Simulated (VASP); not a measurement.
Set up this calculation in VASP 6.6.1, as the native input.

| Item | Value |
| --- | --- |
| Task | electric field gradients |
| Functional | LDA |
| Potentials or basis | VASP PAW LDA potentials, release 64 (Zr_sv) |
| Cutoff | 400 eV |
| k mesh | 13 × 13 × 7 |
| Occupations | fermi-dirac, width 0.03 eV |
| Spin | no spin polarisation |
| Dipole correction | no |
| Further INCAR settings | ALGO = Normal; EDIFF = 1e-08; NBANDS = 19 |

The structure of Zr lies in POSCAR:

```
Zr
1.0
    3.2319982225      0.0000000000      0.0000000000
   -1.6159991112      2.7989925656      0.0000000000
    0.0000000000      0.0000000000      5.1984700000
Zr
2
Direct
    0.3333333333      0.6666666667      0.2500000000
    0.6666666667      0.3333333333      0.7500000000
```

This cell differs from its parent crystal: zz strain of +1 %.

These files were run (other wordings do the same):

INCAR

```
SYSTEM = Zr
  PREC = Accurate
  ENCUT = 400
  EDIFF = 1E-8
  ISMEAR = -1
  SIGMA = 0.03
  LREAL = .FALSE.
  LASPH = .TRUE.
  NELM = 120
  ALGO = Normal
  ISIF = 2
  LWAVE = .FALSE.
  LCHARG = .FALSE.
  LEFG = .TRUE.
  NBANDS = 19
  GGA_COMPAT = .FALSE.
```

KPOINTS

```
Automatic mesh
0
G
  13 13 7
  0 0 0
```

Potentials or basis: VASP PAW LDA potentials, release 64 (Zr_sv).

The run is started by

```bash
$ cat potpaw_LDA.64/Zr_sv/POTCAR > POTCAR
$ mpirun -np 1 vasp_std > vasp.out
```

It gave:

```yaml
Pressure: -7.1 GPa
Band_gap_on_the_k_mesh: zero (bands 12 and 13 overlap by 1.05 eV)
Largest_electric_field_gradient_by_atom: Zr +34.1 V/Å²
```

Caveat: the cell differs from its parent crystal (zz strain of +1 %); the cell stands under tension; without QUAD_EFG the Cq values of the log hold for a quadrupole moment of 1 mb, not for the nuclei.

It took 33 s on 1 thread of Intel Xeon 8481C, on a shared host, peak memory 0.16 GiB.
